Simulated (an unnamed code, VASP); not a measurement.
Two plane-wave programs on Zr3MoRh

INCAR

```
SYSTEM = Zr3MoRh
PREC = Accurate
ENCUT = 600
EDIFF = 1E-7
ISMEAR = 0
SIGMA = 0.1
LREAL = .FALSE.
LASPH = .TRUE.
NELM = 60
ALGO = Normal
ISIF = 3
LWAVE = .FALSE.
LCHARG = .FALSE.
GGA = PE
IBRION = 2
NSW = 90
EDIFFG = -0.04
```

The input KPOINTS:

```
regular mesh
0
G
  4 4 4
  0 0 0
```

File POSCAR:

```
Zr3MoRh
1.0
    4.1663374226      0.0000000000      0.0000000000
    0.0000000000      4.1663374226      0.0000000000
    0.0000000000      0.0000000000      4.1663374226
Zr Mo Rh
3 1 1
Direct
    0.0000000000      0.5000000000      0.5000000000
    0.5000000000      0.0000000000      0.5000000000
    0.5000000000      0.5000000000      0.0000000000
    0.0000000000      0.0000000000      0.0000000000
    0.5000000000      0.5000000000      0.5000000000
```

Input for the unnamed code:

```yaml
crystal:
  lattice:
    - [4.1663374226, 0.0, 0.0]
    - [0.0, 4.1663374226, 0.0]
    - [0.0, 0.0, 4.1663374226]
  atoms:
    - { symbol: Zr, position: [0.0, 0.5, 0.5] }
    - { symbol: Zr, position: [0.5, 0.0, 0.5] }
    - { symbol: Zr, position: [0.5, 0.5, 0.0] }
    - { symbol: Mo, position: [0.0, 0.0, 0.0] }
    - { symbol: Rh, position: [0.5, 0.5, 0.5] }
basis:
  ecutwfc: 420
kpoints:
  mp_grid: { grid: [4, 4, 4] }
hamiltonian:
  xc: pbe
scf:
  occupations: { method: gaussian, width: 0.1 }
  lower_state_search: "off"
output:
  forces: true
  stress: true
  eigenvalues: true
relax:
  adjacent_minimum: "off"
  f_tol: 0.04
  max_steps: 70
  cell: { stress_tol: 0.4 }
```

Alike in both runs: task relaxation of cell and atoms; functional PBE; k mesh 4 × 4 × 4; occupations gaussian, width 0.1 eV; no spin polarisation.

```csv
,VASP,unnamed code
version,VASP 6.6.1,unnamed code
potentials or method,"VASP PAW PBE potentials, release 64 (Zr_sv, Mo_sv, Rh_pv), cutoff 600 eV","scalar-relativistic, plane waves, PAW"
valence electrons in the cell,65,67
```

|  | VASP | unnamed code | unnamed code less VASP |
| --- | --- | --- | --- |
| gap on the k mesh at the Fermi level, each at its own relaxed structure (eV) | none | none | - |
| relaxed volume (Å³/atom) | 24.00 | 24.00 | +0.002 |
| relaxed length of the cell vector where the two differ most in proportion (Å) | 4.933 | 4.933 | +0.0001 |

A gap of «none» marks a metal or a gap that the smearing closes. VASP's potentials hold 65 valence electrons a cell and the unnamed code's 67, so a difference there can come from the potentials and not from the codes.

The k mesh is coarse, so the values compare programs but aren't converged. Noted on VASP's run: the volume moved by over 15 %.

Time and hardware:

- unnamed code: 45 s of wall time on 1 thread of an Arm Neoverse N1, started by `dft run input.yaml --threads 1 --pin off --max-ram 2560MiB --backend cpu --events-out ev --progress --plain --runs-dir out`.

Each time is that of a single run on a shared host, so it is rough. The unnamed code's time covers its whole relaxation, of 10 steps. The unnamed code was a development build.
